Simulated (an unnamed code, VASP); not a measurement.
One calculation of Bi2Te3, two programs

```xyz
5
Lattice="10.9664 0.0742 0.0442 10.0357 4.4218 0.0442 10.0357 2.1484 3.8650" Properties=species:S:1:pos:R:3 pbc="T T T"
Bi   12.3369    2.6410    1.5714
Bi   18.7010    4.0034    2.3820
Te    0.0000    0.0000    0.0000
Te    6.6827    1.4306    0.8512
Te   24.3553    5.2138    3.1022
```

Alike in both runs: functional PBE; k mesh 6 × 6 × 6; no spin polarisation.

The unnamed code relaxed the structure, and its values are those at the end. VASP's run is a single point on that final structure, the one shown.

```csv
,VASP,unnamed code
version,VASP 6.6.1,unnamed code
potentials or method,"VASP PAW PBE potentials, release 64 (Bi_d, Te), cutoff 500 eV","plane waves, PAW"
occupations,"gaussian, width 0.01 eV",fixed
valence electrons in the cell,48,78
```

```csv
,VASP,unnamed code,unnamed code less VASP
pressure (GPa),0.0,0.0,+0.01
rms of the force components (eV/Å),0.004,0.000,-0.0037
```

VASP's potentials hold 48 valence electrons a cell and the unnamed code's 78, so a difference there can come from the potentials and not from the codes.

Spin-orbit coupling is off throughout.
